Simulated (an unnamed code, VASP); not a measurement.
## MoS2 in VASP and in the unnamed code

The input INCAR:

```
  PREC = Accurate
  ENCUT = 520
  EDIFF = 1E-6
  ISMEAR = 0
  SIGMA = 0.05
  LREAL = False
  LASPH = True
  NELM = 100
  ALGO = Normal
  ISIF = 2
  LWAVE = False
  LCHARG = False
  GGA = PE
  IVDW = 12
  NBANDS = 35
```

KPOINTS

```
Automatic mesh
0
Gamma
  12 12 4
```

POSCAR

```
MoS2
1.0
    3.0549000000      0.0000000000      0.0000000000
   -1.5274500000      2.6456210060      0.0000000000
    0.0000000000      0.0000000000     13.1844000000
Mo S
2 4
Direct
    0.6666666667      0.3333333333      0.2501439769
    0.3333333333      0.6666666667      0.7498560231
    0.3333333333      0.6666666667      0.3795985159
    0.6666666667      0.3333333333      0.8793132861
    0.3333333333      0.6666666667      0.1206867139
    0.6666666667      0.3333333333      0.6204014841
```

Input for the unnamed code:

```yaml
crystal:
  lattice:
    - [3.0549, 0.0, 0.0]
    - [-1.52745, 2.645621006, 0.0]
    - [0.0, 0.0, 13.1844]
  atoms:
    - { symbol: Mo, position: [0.6666666667, 0.3333333333, 0.2501439769] }
    - { symbol: Mo, position: [0.3333333333, 0.6666666667, 0.7498560231] }
    - { symbol: S, position: [0.3333333333, 0.6666666667, 0.3795985159] }
    - { symbol: S, position: [0.6666666667, 0.3333333333, 0.8793132861] }
    - { symbol: S, position: [0.3333333333, 0.6666666667, 0.1206867139] }
    - { symbol: S, position: [0.6666666667, 0.3333333333, 0.6204014841] }
basis:
  ecutwfc: 420
kpoints:
  mp_grid: { grid: [12, 12, 4] }
hamiltonian:
  xc: pbe
  pseudopotentials: { kind: paw, paw: { folder: soft_1 } }
  dispersion: d3bj
scf:
  occupations: { method: gaussian, width: 0.05 }
output:
  forces: true
  stress: true
  eigenvalues: true
```

Alike in both runs: task single point; functional PBE; dispersion D3(BJ); k mesh 12 × 12 × 4; occupations gaussian, width 0.05 eV; no spin polarisation.

|  | VASP | unnamed code |
| --- | --- | --- |
| version | VASP 6.6.1 | unnamed code |
| potentials or method | VASP PAW PBE potentials, release 64 (Mo_sv, S) | scalar-relativistic, plane waves, PAW |
| plane-wave cutoff (eV) | 520 | 420 |
| valence electrons in the cell | 52 | 52 |

|  | VASP | unnamed code | unnamed code less VASP |
| --- | --- | --- | --- |
| gap on the k mesh at the Fermi level (eV) | 0.92 | 0.92 | 0.000 |
| least direct gap on the mesh (eV) | 1.66 | 1.65 | -0.004 |
| pressure (GPa) | -4.8 | -4.7 | +0.12 |
| traceless stress, the component that is largest in VASP (GPa) | -14.94 | -14.88 | +0.060 |
| rms of the force components (eV/Å) | 0.810 | 0.805 | -0.0042 |

Atom by atom the forces differ by 0.004 eV/Å (rms over components).

Cost of the runs:

|  | VASP | unnamed code |
| --- | --- | --- |
| wall time | not given | 4.7 s |
| run on | 1 core | 4 threads |
| processor | Intel Xeon Platinum 8488C (Sapphire Rapids) | Arm Neoverse V1 |
| launch command | `mpirun -np 1 vasp_std > vasp.out` | `dft run input.yaml --threads 4 --pin off --max-ram 8192MiB --backend cpu --events-out ev --progress --plain --runs-dir out` |

Each time is that of a single run on a shared host, so it is rough. A run may also have computed things that aren't shown. The unnamed code was a development build.
